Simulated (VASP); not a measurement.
A run of VASP 6.6.1 is set up as follows.

Contents of INCAR:

```
PREC = Accurate
ENCUT = 600
EDIFF = 1E-6
ISMEAR = 0
SIGMA = 0.1
LREAL = F
LASPH = T
NELM = 60
ALGO = Fast
ISIF = 3
LWAVE = F
LCHARG = F
GGA = PE
IBRION = 2
NSW = 100
EDIFFG = -0.01
```

Contents of KPOINTS:

```
Automatic mesh
0
Gamma
  12 12 18
```

The input POSCAR:

```
Mo
1.0
    4.6687925106      0.0000000000      0.0000000000
   -2.3343962553      4.0432929192      0.0000000000
    0.0000000000      0.0000000000      2.5488311674
Mo
3
Direct
    0.0000000000      0.0000000000      0.0000000000
    0.3333333333      0.6666666667      0.5000000000
    0.6666666667      0.3333333333      0.5000000000
```

Potentials or basis: VASP PAW PBE potentials, release 64 (Mo_sv).

Run with:

```bash
$ cat potpaw_PBE.64/Mo_sv/POTCAR > POTCAR
$ mpirun -np 1 vasp_std > vasp.out
```

**Question.** Predict the relaxed volume.

**Answer.** 16.14 Å³/atom.

**Question.** What does it give for the space group after relaxing (to 0.1 Å)?

**Answer.** P6/mmm (No. 191).

Final structure:
```xyz
3
Lattice="4.6716 0.0000 0.0000 -2.3358 4.0457 0.0000 0.0000 0.0000 2.5612" Properties=species:S:1:pos:R:3 pbc="T T T"
Mo    0.0000    0.0000    0.0000
Mo    0.0000    2.6971    1.2806
Mo    2.3358    1.3486    1.2806
```

Cost: the PBE cell relaxation behind this (3 atoms in its input) took 11 min of wall time on one MPI rank of Intel Xeon Platinum 8488C (Sapphire Rapids). The host was shared, so the time is rough.
